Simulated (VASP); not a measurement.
A run of VASP 6.6.1 is set up as follows.

INCAR

```
SYSTEM = MgSe
ALGO = Normal ; EDIFF = 1E-8
ENCUT = 660 ; GGA_COMPAT = .FALSE.
IBRION = 6 ; ISIF = 3
ISMEAR = 0 ; LASPH = .TRUE.
LCHARG = .FALSE. ; LMIXTAU = .TRUE.
LREAL = .FALSE. ; LWAVE = .FALSE.
METAGGA = R2SCAN ; NELM = 120
NFREE = 2 ; NSW = 1
POTIM = 0.015 ; PREC = Accurate
SIGMA = 0.01
```

KPOINTS

```
k-points
0
G
  8 8 8
  0 0 0
```

POSCAR

```
MgSe
1.0
    0.0000000000      2.7228452135      2.7228452135
    2.7228452135      0.0000000000      2.7228452135
    2.7228452135      2.7228452135      0.0000000000
Mg Se
1 1
Direct
    0.0000000000      0.0000000000      0.0000000000
    0.5000000000      0.5000000000      0.5000000000
```

Potentials or basis: VASP PAW PBE potentials, release 64 (Mg, Se).

Run with:

```console
$ cat potpaw_PBE.64/Mg/POTCAR potpaw_PBE.64/Se/POTCAR > POTCAR
$ mpirun -np 1 vasp_std > vasp.out
```

(1) Estimate the elastic constants C11, C12, C44.

(2) What does it give for the Voigt bulk modulus?

(3) What does it give for the highest phonon frequency at Γ, LO-TO splitting left out?

## Answers

(1) 133, 39, 50 GPa.

(2) 70 GPa.

(3) 191 cm⁻¹.

Note on the elastic constants: the cell is under a pressure of 0.68 GPa, the mean of the first three numbers on the first "in kB" line of OUTCAR. VASP's IBRION = 6 tables leave the pressure out of the nine constants of the upper-left block (C11, C12, …, C33). This is a convention, and it matters only for a stressed cell: the moduli and the test of stability need the slopes of stress against strain, which include it. So 0.68 GPa was added to those nine, and the others, such as C44, are unchanged. That makes C11 133 GPa in place of 132, and the Voigt bulk modulus 70 GPa in place of 69.

Caveat: the PAW data sets were made with another functional, which shifts forces and pressure a little.

Cost: the r2SCAN elastic-constant run behind this (2 atoms in its input) took 13 min of wall time on one MPI rank of Intel Xeon 6975P-C (Granite Rapids). The host was shared, so the time is rough.
